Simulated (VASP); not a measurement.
CdS:

```
CELL_PARAMETERS angstrom
0.00000 2.91250 2.91250
2.91250 0.00000 2.91250
2.91250 2.91250 0.00000
ATOMIC_POSITIONS crystal
Cd 0.00000 0.00000 0.00000
S 0.25000 0.25000 0.25000
```

- Program: VASP 6.6.1
- Task: relaxation of cell and atoms
- Functional: PBE
- Potentials or basis: VASP PAW PBE potentials, release 64 (Cd, S)
- Cutoff: 500 eV
- k mesh: 8 × 8 × 8
- Occupations: gaussian, width 0.02 eV
- Spin: no spin polarisation

At the start: pressure 3.5 GPa; volume 24.71 Å³/atom.

Q: How do energy, volume and symmetry change on relaxing?

A: Over 5 steps the energy falls by 14.9 meV/atom and the volume is 26.14 Å³/atom (+5.8 %); space group F-43m (No. 216, to 0.1 Å) before and after.

Step by step:
```csv
step,energy change (eV),largest force (eV/Å),pressure (GPa),volume (Å³)
1,0.0000,0.0000,3.48,49.41
2,-0.0262,0.0000,-1.04,53.35
3,-0.0297,0.0000,0.01,52.29
4,-0.0297,0.0000,-0.05,52.34
5,-0.0297,0.0000,0.01,52.29
```

Final structure:
```cif
data_structure
_symmetry_space_group_name_H-M 'P 1'
_symmetry_Int_Tables_number 1
_cell_length_a 4.1973
_cell_length_b 4.1973
_cell_length_c 4.1973
_cell_angle_alpha 60.000
_cell_angle_beta 60.000
_cell_angle_gamma 60.000
_cell_volume 52.29
loop_
_atom_site_label
_atom_site_type_symbol
_atom_site_fract_x
_atom_site_fract_y
_atom_site_fract_z
_atom_site_occupancy
Cd1 Cd 0.00000 0.00000 0.00000 1
S1 S 0.25000 0.25000 0.25000 1
```

Run time: the PBE cell relaxation behind this (2 atoms in its input) took 35 s of wall time on one MPI rank of Intel Xeon 8481C. Launch command: `mpirun -np 1 vasp_std > vasp.out`. The host was shared with other jobs.
